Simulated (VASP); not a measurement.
The system is TmZnS3.

```xyz
5
Lattice="4.6433 0.0000 0.0000 0.0000 4.6433 0.0000 0.0000 0.0000 4.6433" Properties=species:S:1:pos:R:3 pbc="T T T"
Tm    0.0000    0.0000    0.0000
Zn    2.3217    2.3217    2.3217
S     0.0000    2.3217    2.3217
S     2.3217    2.3217    0.0000
S     2.3217    0.0000    2.3217
```

The cell was built from a structure type or drawn by symmetry, and may not be a known phase.

```yaml
Program: VASP 6.6.1
Task: relaxation of cell and atoms
Functional: PBE
Potentials_or_basis: VASP PAW PBE potentials, release 64 (Tm, Zn, S)
Cutoff: 600 eV
k_mesh: 8 × 8 × 8
Occupations: gaussian, width 0.1 eV
Spin: no spin polarisation
```

At the start: pressure 2.8 GPa; volume 20.02 Å³/atom.

Task: Where does the relaxation end?

Result: Over 4 steps the energy falls by 5.2 meV/atom and the volume is 20.66 Å³/atom (+3.2 %); space group Pm-3m (No. 221, to 0.1 Å) before and after.

Step by step:
```csv
step,energy change (eV),largest force (eV/Å),pressure (GPa),volume (Å³)
1,0.0000,0.0000,2.80,100.11
2,-0.0212,0.0000,-1.35,105.26
3,-0.0261,0.0000,-0.16,103.48
4,-0.0259,0.0000,0.05,103.29
```

Final structure:
```
Tm Zn S
1.0
     4.69197    0.00000    0.00000
     0.00000    4.69197    0.00000
     0.00000    0.00000    4.69197
Tm Zn S
1 1 3
Direct
  0.00000 0.00000 0.00000
  0.50000 0.50000 0.50000
  0.00000 0.50000 0.50000
  0.50000 0.50000 0.00000
  0.50000 0.00000 0.50000
```

Caveat: the run has no spin polarisation; semilocal functionals describe open f shells poorly, which spoils levels, moments and volumes.

The PBE cell relaxation behind this (5 atoms in its input) took 21 min of wall time on one MPI rank of AMD EPYC 9R45 (Zen 5). The command was `mpirun -np 1 vasp_std > vasp.out`. The host was shared with other jobs, which can slow a run.
